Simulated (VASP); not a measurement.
Wanted: the native input for a VASP 6.6.1 run.

```yaml
Task: single point
Functional: PBE
Potentials_or_basis: VASP PAW PBE potentials, release 64 (Al)
Cutoff: 520 eV
k_mesh: 28 × 28 × 28
Occupations: gaussian, width 0.15 eV
Spin: no spin polarisation
Dipole_correction: no
Further_INCAR_settings: ALGO = Fast; EDIFF = 1e-06; NBANDS = 8
```

The structure of Al lies in POSCAR:

```
Al
1.0
   -1.0390520607      1.6715185324      1.6715185324
    1.6715185324     -1.0390520607      1.6715185324
    1.6715185324      1.6715185324     -1.0390520607
Al
1
Direct
    0.0000000000      0.0000000000      0.0000000000
```

This cell differs from its parent crystal: ratio of the length along [111] to the lengths across it x 1.7, volume and fractional coordinates fixed.

One way to write it, as run:

INCAR

```
SYSTEM = Al
PREC     = Accurate       ! precision mode
ENCUT    = 520            ! plane-wave cutoff, eV
EDIFF    = 1E-6           ! SCF threshold, eV
ISMEAR   = 0              ! smearing method
SIGMA    = 0.15           ! smearing width, eV
LREAL    = .False.        ! projectors in reciprocal space
LASPH    = .True.         ! aspherical terms in the spheres
NELM     = 100            ! most SCF steps
ALGO     = Fast           ! electronic algorithm
ISIF     = 2              ! what is computed and relaxed
LWAVE    = .False.        ! write WAVECAR
LCHARG   = .False.        ! write CHGCAR
GGA      = PE             ! functional
NBANDS   = 8              ! bands
```

KPOINTS

```
Automatic mesh
0
Gamma
  28 28 28
  0 0 0
```

Potentials or basis: VASP PAW PBE potentials, release 64 (Al).

The run is started by

```sh
$ cat potpaw_PBE.64/Al/POTCAR > POTCAR
$ mpirun -np 1 vasp_std > vasp.out
```

It gave:

```yaml
Pressure: 12.9 GPa
Band_gap_on_the_k_mesh: zero (an odd number of electrons rules out a gap without spin polarisation)
```

Caveat: the cell stands under pressure.

Run time: 100 s on 1 thread of Intel(R) Xeon(R) 6975P-C (Granite Rapids), on a shared host, peak memory 0.32 GiB.
